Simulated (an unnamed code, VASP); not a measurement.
# Mg3NiS4 in VASP and in the unnamed code

```
Mg Ni S
1.0
    -2.56849    2.56849    5.10043
     2.56849   -2.56849    5.10043
     2.56849    2.56849   -5.10043
Mg Ni S
3 1 4
Direct
  0.75000 0.25000 0.50000
  0.25000 0.75000 0.50000
  0.50000 0.50000 0.00000
  0.00000 0.00000 0.00000
  0.50000 0.00000 0.50000
  0.00000 0.50000 0.50000
  0.23291 0.23291 0.00000
  0.76709 0.76709 0.00000
```

Alike in both runs: functional PBE; k mesh 4 × 4 × 4; occupations gaussian, width 0.1 eV; collinear spin.

The unnamed code relaxed the structure, and its values are those at the end. VASP's run is a single point on that final structure, the one shown.

```csv
,VASP,unnamed code
version,VASP 6.6.1,unnamed code
potentials or method,"VASP PAW PBE potentials, release 64 (Mg, Ni, S), cutoff 600 eV","scalar-relativistic, plane waves, PAW"
valence electrons in the cell,40,72
```

The unnamed code gave:

- gap on the k mesh at the Fermi level (eV): none
- pressure (GPa): -0.1
- rms of the force components (eV/Å): 0.001
- net moment per atom (μB): 0.13
- size of the moment on the site where the two differ most (μB): 0.06

**Question.** Which values does VASP return?

**Answer.** gap on the k mesh at the Fermi level (eV): none; pressure (GPa): -0.3; rms of the force components (eV/Å): 0.007; net moment per atom (μB): 0.13; size of the moment on the site where the two differ most (μB): 0.06.

Site moments also hang on the region over which each program counts them. A gap of «none» marks a metal or a gap that the smearing closes. VASP's potentials hold 40 valence electrons a cell and the unnamed code's 72, so a difference there can come from the potentials and not from the codes.

The k mesh is coarse, so the values compare programs but aren't converged.

Run times:

|  | VASP | unnamed code |
| --- | --- | --- |
| wall time | not given | 128 s |
| run on | 1 core | 1 thread |
| processor | Intel Xeon 8259CL | Intel Xeon at 2.5 GHz (Skylake/Cascade Lake) |
| launch command | `mpirun -np 1 vasp_std > vasp.out` | `dft run input.yaml --threads 1 --pin off --max-ram 2560MiB --backend cpu --events-out ev --progress --plain --runs-dir out` |

Each time is that of a single run on a host shared with other jobs, which can slow it. The unnamed code's time covers its whole relaxation, of 5 steps. The unnamed code was a development build.
